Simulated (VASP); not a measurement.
# Ir12CO in VASP: single point with PBE+D3(BJ)

Aim: the single point of Ir12CO with PBE+D3(BJ).

Everything below comes from runs of VASP 6.6.1. Logs are shortened: lines on timing, memory, paths and dates and some standing lists are left out, and cuts for length are marked.

### 1 The cell of the first run

The cell holds a slab with vacuum, 14 atoms: a = 5.431 Å, b = 5.431 Å, c = 23.390 Å, α = 90.00°, β = 90.00°, γ = 120.00°.

### 2 Single point, PBE+D3(BJ)

File INCAR:

```
PREC = Accurate
ENCUT = 520
EDIFF = 1E-6
ISMEAR = 0
SIGMA = 0.1
LREAL = False
LASPH = True
NELM = 60
ALGO = Normal
ISIF = 2
LWAVE = False
LCHARG = True
LDIPOL = True
IDIPOL = 3
DIPOL = 0.5 0.5 0.299
GGA = PE
IVDW = 12
LELF = True
LVHAR = True
LVACPOTAV = True
NBANDS = 72
```

File KPOINTS:

```
Automatic mesh
0
Gamma
  6 6 1
```

File POSCAR:

```
Ir12CO
1.0
    5.4309029927      0.0000000000      0.0000000000
   -2.7154514963      4.7032999572      0.0000000000
    0.0000000000      0.0000000000     23.3903533333
Ir O C
12 1 1
Direct
    0.3333333333      0.1666666667      0.1710106702
    0.3333333333      0.6666666667      0.1710106702
    0.8333333333      0.1666666667      0.1710106702
    0.8333333333      0.6666666667      0.1710106702
    0.1666666667      0.3333333333      0.2637950696
    0.1666666667      0.8333333333      0.2637950696
    0.6666666667      0.3333333333      0.2637950696
    0.6666666667      0.8333333333      0.2637950696
    0.0000000000      0.0000000000      0.3565723533
    0.0000000000      0.5000000000      0.3565723533
    0.5000000000      0.0000000000      0.3565723533
    0.5000000000      0.5000000000      0.3565723533
    0.0000000000      0.1666666667      0.4848303560
    0.0000000000      0.1666666667      0.5339959237
```

Potentials or basis: VASP PAW PBE potentials, release 64 (Ir, O, C).

The run is started by

```
cat potpaw_PBE.64/Ir/POTCAR potpaw_PBE.64/O/POTCAR potpaw_PBE.64/C/POTCAR > POTCAR
mpirun -np 1 vasp_std > vasp.out
```

OUTCAR:

```text
PREC = Accurate
   ENCUT = 520
   EDIFF = 1E-6
   ISMEAR = 0
   LREAL = False
   LASPH = True
   NELM = 60
   ISIF = 2
   GGA = PE
   IVDW = 12
 IVDW          = 12

 ion  position               nearest neighbor table
   1  0.333  0.167  0.171-   5 2.68   7 2.68   6 2.68   3 2.72   3 2.72   2 2.72   2 2.72   4 2.72
                             4 2.72
   2  0.333  0.667  0.171-   6 2.68   8 2.68   5 2.68   4 2.72   4 2.72   1 2.72   1 2.72   3 2.72
                             3 2.72
   3  0.833  0.167  0.171-   7 2.68   5 2.68   8 2.68   1 2.72   1 2.72   4 2.72   4 2.72   2 2.72
                             2 2.72
   4  0.833  0.667  0.171-   8 2.68   6 2.68   7 2.68   2 2.72   2 2.72   3 2.72   3 2.72   1 2.72
                             1 2.72
   5  0.167  0.333  0.264-  12 2.68   9 2.68  10 2.68   1 2.68   3 2.68   2 2.68   7 2.72   7 2.72
                             6 2.72   6 2.72   8 2.72   8 2.72
   6  0.167  0.833  0.264-  11 2.68  10 2.68   9 2.68   2 2.68   4 2.68   1 2.68   8 2.72   8 2.72
                             5 2.72   5 2.72   7 2.72   7 2.72
   7  0.667  0.333  0.264-  10 2.68  11 2.68  12 2.68   3 2.68   1 2.68   4 2.68   5 2.72   5 2.72
                             8 2.72   8 2.72   6 2.72   6 2.72
   8  0.667  0.833  0.264-   9 2.68  12 2.68  11 2.68   4 2.68   2 2.68   3 2.68   6 2.72   6 2.72
                             7 2.72   7 2.72   5 2.72   5 2.72
   9  0.000  0.000  0.357-   8 2.68   5 2.68   6 2.68  11 2.72  11 2.72  10 2.72  10 2.72  12 2.72
                            12 2.72
  10  0.000  0.500  0.357-   7 2.68   6 2.68   5 2.68  12 2.72  12 2.72   9 2.72   9 2.72  11 2.72
                            11 2.72
  11  0.500  0.000  0.357-   6 2.68   7 2.68   8 2.68   9 2.72   9 2.72  12 2.72  12 2.72  10 2.72
                            10 2.72
  12  0.500  0.500  0.357-   5 2.68   8 2.68   7 2.68  10 2.72  10 2.72  11 2.72  11 2.72   9 2.72
                             9 2.72
  13  0.000  0.167  0.485-  14 1.15
  14  0.000  0.167  0.534-  13 1.15

  LATTYP: Found a hexagonal cell.
 ALAT       =     5.4309029927
 C/A-ratio  =     4.3068994907

  Lattice vectors:

 A1 = (   5.4309029927,   0.0000000000,   0.0000000000)
 A2 = (  -2.7154514963,   4.7032999572,   0.0000000000)
 A3 = (   0.0000000000,   0.0000000000,  23.3903533333)

Analysis of symmetry for initial positions (statically):
=====================================================================
 Subroutine PRICEL returns:
 Original cell was already a primitive cell.

 Routine SETGRP: Setting up the symmetry group for a
 hexagonal supercell.

 Subroutine GETGRP returns: Found  1 space group operations
 (whereof  1 operations were pure point group operations)
 out of a pool of 24 trial point group operations.

The static configuration has the point symmetry C_1 .

Analysis of symmetry for dynamics (positions and initial velocities):
=====================================================================
 Subroutine PRICEL returns:
 Original cell was already a primitive cell.

 Routine SETGRP: Setting up the symmetry group for a
 hexagonal supercell.

 Subroutine GETGRP returns: Found  1 space group operations
 (whereof  1 operations were pure point group operations)
 out of a pool of 24 trial point group operations.

The dynamic configuration has the point symmetry C_1 .

 Subroutine INISYM returns: Found  1 space group operations
 (whereof  1 operations are pure point group operations),
 and found     1 'primitive' translations

----------------------------------------------------------------------------------------

                                     Primitive cell

  volume of cell :     597.4637

  direct lattice vectors                    reciprocal lattice vectors
     5.430902993  0.000000000  0.000000000     0.184131442  0.106308338  0.000000000
    -2.715451496  4.703299957  0.000000000     0.000000000  0.212616675  0.000000000
     0.000000000  0.000000000 23.390353333     0.000000000  0.000000000  0.042752668

  length of vectors
     5.430902993  5.430902993 23.390353333     0.212616675  0.212616675  0.042752668

  position of ions in fractional coordinates (direct lattice)
     0.333333333  0.166666667  0.171010670
     0.333333333  0.666666667  0.171010670
     0.833333333  0.166666667  0.171010670
     0.833333333  0.666666667  0.171010670
     0.166666667  0.333333333  0.263795070
     0.166666667  0.833333333  0.263795070
     0.666666667  0.333333333  0.263795070
     0.666666667  0.833333333  0.263795070
     0.000000000  0.000000000  0.356572353
     0.000000000  0.500000000  0.356572353
     0.500000000  0.000000000  0.356572353
     0.500000000  0.500000000  0.356572353
     0.000000000  0.166666667  0.484830356
     0.000000000  0.166666667  0.533995924

  ion indices of the primitive-cell ions
   primitive index   ion index
                 1           1
                 2           2
                 3           3
                 4           4
                 5           5
                 6           6
                 7           7
                 8           8
                 9           9
                10          10
                11          11
                12          12
                13          13
                14          14

----------------------------------------------------------------------------------------

 KPOINTS: Automatic mesh

Automatic generation of k-mesh.
 Grid dimensions read from file:
 generate k-points for:    6    6    1

 Generating k-lattice:

  Cartesian coordinates                     Fractional coordinates (reciprocal lattice)
     0.030688574  0.017718056  0.000000000     0.166666667  0.000000000  0.000000000
     0.000000000  0.035436113  0.000000000     0.000000000  0.166666667  0.000000000
     0.000000000  0.000000000  0.042752668     0.000000000  0.000000000  1.000000000

  Length of vectors
     0.035436113  0.035436113  0.042752668

  Shift w.r.t. Gamma in fractional coordinates (k-lattice)
     0.000000000  0.000000000  0.000000000

 Subroutine IBZKPT returns following result:
 ===========================================

 Found     20 irreducible k-points:

 Following reciprocal coordinates:
            Coordinates               Weight
  0.000000  0.000000  0.000000      1.000000
  0.166667  0.000000  0.000000      2.000000
  0.000000  0.166667  0.000000      2.000000
 -0.166667  0.166667  0.000000      2.000000
  0.333333  0.000000  0.000000      2.000000
  0.000000  0.333333  0.000000      2.000000
[... 12 lines left out ...]
  0.500000 -0.166667  0.000000      2.000000
  0.333333  0.333333  0.000000      2.000000
   k-points           NKPTS =     20   k-points in BZ     NKDIM =     20   number of bands    NBANDS=     72
   number of dos      NEDOS =    301   number of ions     NIONS =     14
   total plane-waves  NPLWV = 288000
   dimension x,y,z NGX =    40 NGY =   40 NGZ =  180
   dimension x,y,z NGXF=    80 NGYF=   80 NGZF=  360
   ions per type =              12   1   1
   NGX,Y,Z   is equivalent  to a cutoff of  12.24, 12.24, 12.79 a.u.
   NGXF,Y,Z  is equivalent  to a cutoff of  24.49, 24.49, 25.59 a.u.
 SYSTEM =  unknown system
   PREC   = accura    normal or accurate (medium, high low for compatibility)
   ISTART =      0    job   : 0-new  1-cont  2-samecut
   ICHARG =      2    charge: 1-file 2-atom 10-const
   ISPIN  =      1    spin polarized calculation?
   LNONCOLLINEAR =      F non collinear calculations
   LSORBIT =      F    spin-orbit coupling
   LASPH  =      T    aspherical Exc in radial PAW
   ENCUT  =  520.0 eV  38.22 Ry    6.18 a.u.  10.10 10.10 43.49*2*pi/ulx,y,z
   NELM   =     60;   NELMIN=  2; NELMDL= -5     # of ELM steps
   EDIFF  = 0.1E-05   stopping-criterion for ELM
   LREAL  =      F    real-space projection
   EDIFFG = 0.1E-04   stopping-criterion for IOM
   NSW    =      0    number of steps for IOM
   IBRION =     -1    ionic relax: 0-MD 1-quasi-New 2-CG
   NFREE  =      0    steps in history (QN), initial steepest desc. (CG)
   ISIF   =      2    stress and relaxation
   ISYM   =      2    0-nonsym 1-usesym 2-fastsym
   POTIM  = 0.5000    time-step for ionic-motion
   TEBEG  =    0.0;   TEEND  =   0.0 temperature during run
   PSTRESS=    0.0 pullay stress
   NELECT =     118.0000    total number of electrons
   NUPDOWN=      -1.0000    fix difference up-down
   EMIN   =  10.00;   EMAX   =-10.00  energy-range for DOS
   EFERMI =   0.00;   METHOD = LEGACY
   ISMEAR =     0;   SIGMA  =   0.10  broadening in eV -4-tet -1-fermi 0-gaus
   EFERMI_NEDOS =   21; number of points for ismear=-14 and -15
   IALGO  =     38    algorithm
   IMIX   =      4    mixing-type and parameters
     AMIX     =   0.40;   BMIX     =  1.00
     AMIX_MAG =   1.60;   BMIX_MAG =  1.00
  volume/ion in A,a.u.               =      42.68       287.99
  Fermi-wavevector in a.u.,A,eV,Ry     =   0.953378  1.801623 12.366731  0.908929
  Thomas-Fermi vector in A             =   2.082027
   LORBIT       =      0    0 simple, 1 ext, 2 COOP (PROOUT), +10 PAW based schemes
   GGA     = PE    functional components
   LHFCALC =     F    Hartree Fock is set to
   AEXX    =    0.0000 exact exchange contribution
   IVDW    =    12    specifies the selected vdW correction
   LEPSILON=     F    determine dielectric tensor
   LRPA    =     F    only Hartree local field effects (RPA)
 non-spin polarized calculation
 Gauss-broadening in eV      SIGMA  =   0.10
  energy-cutoff  :      520.00
  volume of cell :      597.46
 maximum number of plane-waves:     16152
   NGX = 21   NGY = 21   NGZ = 87

 number of electron     117.9999999 magnetization

 dipolmoment           0.000000      0.000000     -0.014572 electrons x Angstroem

 Free energy of the ion-electron system (eV)
  ---------------------------------------------------
  ext. energy  EPLUGINS =         0.00000000
  ---------------------------------------------------
  free energy    TOTEN  =      -113.54632521 eV

  energy without entropy =     -113.46630680  energy(sigma->0) =     -113.50631601

 E-fermi :  -0.5285     XC(G=0):  -5.3429

 val. band max:       -0.5712219135   @ k =   0.3333   0.3333   0.0000
 cond. band min:      -0.4721347956   @ k =   0.0000   0.3333   0.0000
 fundamental gap:      0.0990871179
 Fermi energy:        -0.5284506735

 k-point     1 :       0.0000    0.0000    0.0000
  band No.  band energies     occupation
      1     -24.7964      2.00000
      2     -10.7929      2.00000
      3      -9.8217      2.00000
      4      -8.6446      2.00000
      5      -8.3480      2.00000
      6      -8.1034      2.00000
[... 63 lines left out ...]
     70       1.0932      0.00000
     71       1.0933      0.00000

 k-point     2 :       0.1667    0.0000    0.0000
  band No.  band energies     occupation
      1     -24.7963      2.00000
      2     -10.5276      2.00000
      3      -9.8163      2.00000
      4      -8.3786      2.00000
      5      -8.0882      2.00000
      6      -8.0729      2.00000
[... 1324 lines left out ...]
 k-point    20 :       0.3333    0.3333    0.0000
  band No.  band energies     occupation
      1     -24.7961      2.00000
      2      -9.8182      2.00000
      3      -8.2432      2.00000
      4      -8.2408      2.00000
      5      -8.2377      2.00000
      6      -7.3432      2.00000
[... 63 lines left out ...]
     70      -0.0700      0.00000
     71      -0.0440      0.00000
 [bands above 71 left out]

------------------------ aborting loop because EDIFF is reached ----------------------------------------

 Edisp (eV)   -6.00670

 E8    (eV) :    -2.8993

  FORCE on cell =-STRESS in cart. coord.  units (eV):
  Direction    XX          YY          ZZ          XY          YZ          ZX
  --------------------------------------------------------------------------------------
  -------------------------------------------------------------------------------------
  Total     -10.99263   -10.96452     0.38948    -0.00073    -0.06681     0.07341
  in kB     -29.47819   -29.40281     1.04444    -0.00195    -0.17917     0.19685
  external pressure =      -19.28 kB  Pullay stress =        0.00 kB

 VOLUME and BASIS-vectors are now :
 -----------------------------------------------------------------------------
  energy-cutoff  :      520.00
  volume of cell :      597.46
      direct lattice vectors                 reciprocal lattice vectors
     5.430902993  0.000000000  0.000000000     0.184131442  0.106308338  0.000000000
    -2.715451496  4.703299957  0.000000000     0.000000000  0.212616675  0.000000000
     0.000000000  0.000000000 23.390353333     0.000000000  0.000000000  0.042752668

 POSITION                                       TOTAL-FORCE (eV/Angst)
 -----------------------------------------------------------------------------------
      1.35773      0.78388      4.00000         0.003143     -0.010863     -0.035424
     -0.00000      3.13553      4.00000        -0.010377      0.011711     -0.033043
      4.07318      0.78388      4.00000        -0.000342     -0.002210     -0.036881
      2.71545      3.13553      4.00000         0.004338     -0.000024     -0.037567
      0.00000      1.56777      6.17026         0.003294      0.015950     -0.028041
     -1.35773      3.91942      6.17026        -0.004351      0.001671     -0.010137
      2.71545      1.56777      6.17026        -0.000689     -0.004499      0.001395
      1.35773      3.91942      6.17026        -0.008740     -0.003061     -0.015359
      0.00000      0.00000      8.34035         0.021949     -0.041671     -0.052987
     -1.35773      2.35165      8.34035        -0.035763      0.033233     -0.012235
      2.71545      0.00000      8.34035        -0.012250      0.006339      0.036756
      1.35773      2.35165      8.34035         0.026377      0.012348      0.025326
     -0.45258      0.78388     11.34035         0.015328     -0.021367      0.848550
     -0.45258      0.78388     12.49035        -0.001916      0.002443     -0.650351
 -----------------------------------------------------------------------------------
    total drift:                                0.000604     -0.000399      0.000023

  FREE ENERGIE OF THE ION-ELECTRON SYSTEM (eV)
  ---------------------------------------------------
  free  energy   TOTEN  =      -119.5530226548 eV

  energy  without entropy=     -119.4730042437  energy(sigma->0) =     -119.51301345

 vacuum level on the upper side and lower side of the slab         4.712         4.815
```

Run time: 85 min. Hardware: 1 thread of Intel Xeon 8259CL, shared host; peak memory 1 GiB.

Results:

* Free energy: -119.5530 eV
* Largest force: 0.849 eV/Å
* Band gap on the k mesh: zero (bands 59 and 60 overlap by 1.17 eV)
* Dispersion energy per atom: -0.429 eV

Forces on the atoms (eV/Å):
```
Ir   0.003 -0.011 -0.035
Ir  -0.010  0.012 -0.033
Ir   0.000 -0.002 -0.037
Ir   0.004  0.000 -0.038
Ir   0.003  0.016 -0.028
Ir  -0.004  0.002 -0.010
Ir  -0.001 -0.004  0.001
Ir  -0.009 -0.003 -0.015
Ir   0.022 -0.042 -0.053
Ir  -0.036  0.033 -0.012
Ir  -0.012  0.006  0.037
Ir   0.026  0.012  0.025
O    0.015 -0.021  0.849
C   -0.002  0.002 -0.650
```

Caveat: spin-orbit coupling is left out, which moves the levels of the heavy elements.

The gap in the log of VASP goes by the Fermi energy; the results here count the filled bands.